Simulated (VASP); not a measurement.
# HfO2: elastic constants with PBE

HfO2:

```
Hf O
1.0
     0.00000    2.52605    2.52605
     2.52605    0.00000    2.52605
     2.52605    2.52605    0.00000
Hf O
1 2
Direct
  0.00000 0.00000 0.00000
  0.25000 0.25000 0.25000
  0.75000 0.75000 0.75000
```

| Item | Value |
| --- | --- |
| Program | VASP 6.6.1 |
| Task | elastic constants |
| Functional | PBE |
| Potentials or basis | VASP PAW PBE potentials, release 64 (Hf_pv, O) |
| Cutoff | 600 eV |
| k mesh | 8 × 8 × 8 |
| Occupations | gaussian, width 0.01 eV |
| Spin | no spin polarisation |
| Dipole correction | no |
| Ions in elastic constants | relaxed |
| Further INCAR settings | ALGO = Normal; EDIFF = 1e-08; NBANDS = 18; IBRION = 6; POTIM = 0.015; NSW = 1; ISIF = 3 |

```
Elastic constants C11, C12, C44                         : 580, 106, 70 GPa
Voigt bulk modulus                                      : 264 GPa
Highest phonon frequency at Γ, LO-TO splitting left out : 583 cm⁻¹
```

Phonon frequencies in cm⁻¹ (negative: imaginary):
| q point | frequencies |
| --- | --- |
| (0.000, 0.000, 0.000) | 0 0 0 237 237 237 583 583 583 |

Elastic tensor in Voigt notation (GPa, in the Cartesian axes of the cell as first typed):
```
580 106 106   0   0   0
106 580 106   0   0   0
106 106 580   0   0   0
  0   0   0  70   0   0
  0   0   0   0  70   0
  0   0   0   0   0  70
```

Clamped-ion elastic tensor (GPa):
```
580 106 106   0   0   0
106 580 106   0   0   0
106 106 580   0   0   0
  0   0   0  98   0   0
  0   0   0   0  98   0
  0   0   0   0   0  98
```

Wall time 24 min on 1 thread of Intel Xeon 8259CL, on a shared host, peak memory 0.35 GiB.

On the elastic constants: the cell is under a pressure of 2.9 GPa, the mean of the first three numbers on the first "in kB" line of OUTCAR. By the convention of its IBRION = 6 tables, VASP leaves the pressure out of the nine constants of the upper-left block (C11, C12, …, C33). The slopes of stress against strain, which give the moduli and decide stability, include it. So 2.9 GPa was added to those nine, and the others, such as C44, are unchanged. That makes C11 580 GPa in place of 577, and the Voigt bulk modulus 264 GPa in place of 261.

Caveat: the cell is under stress, which shifts elastic constants.
